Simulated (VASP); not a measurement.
Gd: single point with PBE

Gd:

```
Gd
1.0
    -2.02500    2.02500    2.02500
     2.02500   -2.02500    2.02500
     2.02500    2.02500   -2.02500
Gd
1
Direct
  0.00000 0.00000 0.00000
```

This isn't the form of Gd at room conditions, which is hcp.

- Program: VASP 6.6.1
- Task: single point
- Functional: PBE
- Potentials or basis: VASP PAW PBE potentials, release 64 (Gd)
- Cutoff: 520 eV
- k mesh: 8 × 8 × 8
- Occupations: fermi-dirac, width 0.05 eV
- Spin: collinear spin, ferromagnetic start
- Starting moments: [1.8] μB
- Fixed moment: 1.8 μB

* Pressure: 1.3 GPa
* Net moment: 1.80 μB per cell
* Site moments: Gd +1.67 μB
* Valence electrons inside the program's atomic spheres: Gd 15.33

Wall time 43 s on 1 thread of AMD EPYC 9R45 96-Core Processor (Zen 5), on a shared host, peak memory 0.16 GiB.

Caveat: the total moment is fixed, so each spin has its own Fermi level and the state may be an excited one. The state reached can hang on the start; a lower one may exist.
